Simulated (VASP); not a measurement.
Write the native input for VASP 6.6.1 that does the following.

```
Task                   : relaxation of cell and atoms
Functional             : r2SCAN
Potentials or basis    : VASP PAW PBE potentials, release 64 (Sc_sv, Si)
Cutoff                 : 600 eV
k mesh                 : 8 × 8 × 7
Occupations            : fermi-dirac, width 0.05 eV
Spin                   : no spin polarisation
Target pressure        : 10 GPa
Dipole correction      : no
Further INCAR settings : ALGO = Normal; EDIFF = 1e-06; IBRION = 2; EDIFFG = -0.01; NSW = 60; ISIF = 3
```

Crystal: ScSi2.

```xyz
3
Lattice="3.6600 0.0000 0.0000 -1.8300 3.1697 0.0000 0.0000 0.0000 3.8700" Properties=species:S:1:pos:R:3 pbc="T T T"
Sc    0.0000    0.0000    0.0000
Si    1.8300    1.0566    1.9350
Si    0.0000    2.1131    1.9350
```

The input as run:

POSCAR

```
ScSi2
1.0
    3.6600000000      0.0000000000      0.0000000000
   -1.8300000000      3.1696529779      0.0000000000
    0.0000000000      0.0000000000      3.8700000000
Sc Si
1 2
Direct
    0.0000000000      0.0000000000      0.0000000000
    0.6666666667      0.3333333333      0.5000000000
    0.3333333333      0.6666666667      0.5000000000
```

INCAR.step1

```
SYSTEM = ScSi2
  ALGO = Normal
  EDIFF = 1E-4
  ENCUT = 600
  GGA = PE
  ISMEAR = -1
  LASPH = .True.
  LCHARG = .False.
  LREAL = .False.
  LWAVE = .True.
  NELM = 100
  PREC = Accurate
  SIGMA = 0.05
```

INCAR.step2

```
SYSTEM = ScSi2
  ALGO = Normal
  EDIFF = 1E-6
  EDIFFG = -0.01
  ENCUT = 600
  IBRION = 2
  ISIF = 3
  ISMEAR = -1
  ISTART = 1
  LASPH = .True.
  LCHARG = .False.
  LMIXTAU = .True.
  LREAL = .False.
  LWAVE = .False.
  METAGGA = R2SCAN
  NELM = 100
  NSW = 60
  PREC = Accurate
  PSTRESS = 100.0
  SIGMA = 0.05
```

KPOINTS

```
k-points
0
Gamma
  8 8 7
  0 0 0
```

Potentials or basis: VASP PAW PBE potentials, release 64 (Sc_sv, Si).

The run is started by

```bash
$ cat potpaw_PBE.64/Sc_sv/POTCAR potpaw_PBE.64/Si/POTCAR > POTCAR
$ cp INCAR.step1 INCAR
$ mpirun -np 1 vasp_std > vasp.out
$ cp INCAR.step2 INCAR
$ mpirun -np 1 vasp_std > vasp.out
```

Results of the run:

| Item | Value |
| --- | --- |
| Relaxed volume | 15.41 Å³/atom |
| Relaxed cell | a = 3.921 Å, b = 3.921 Å, c = 3.472 Å, α = 90.00°, β = 90.00°, γ = 120.00° |
| Space group after relaxing (to 0.1 Å) | P6/mmm (No. 191) |
| Energy change on relaxing (the run minimises the enthalpy) | -212.7 meV/atom |
| Ionic steps | 9 |
| Pressure after relaxing | 10.0 GPa |
| Band gap on the k mesh | zero (an odd number of electrons rules out a gap without spin polarisation) |

Caveat: the cell is relaxed towards a set pressure, so the run minimises the enthalpy, not the energy; the PAW data sets were made with another functional, which shifts forces and pressure a little; an odd number of electrons without spin polarisation forces a metal; a magnetic or distorted state may lie lower.

It took 6.3 min on 1 thread of Intel(R) Xeon(R) 6975P-C (Granite Rapids), on a shared host, peak memory 0.21 GiB.
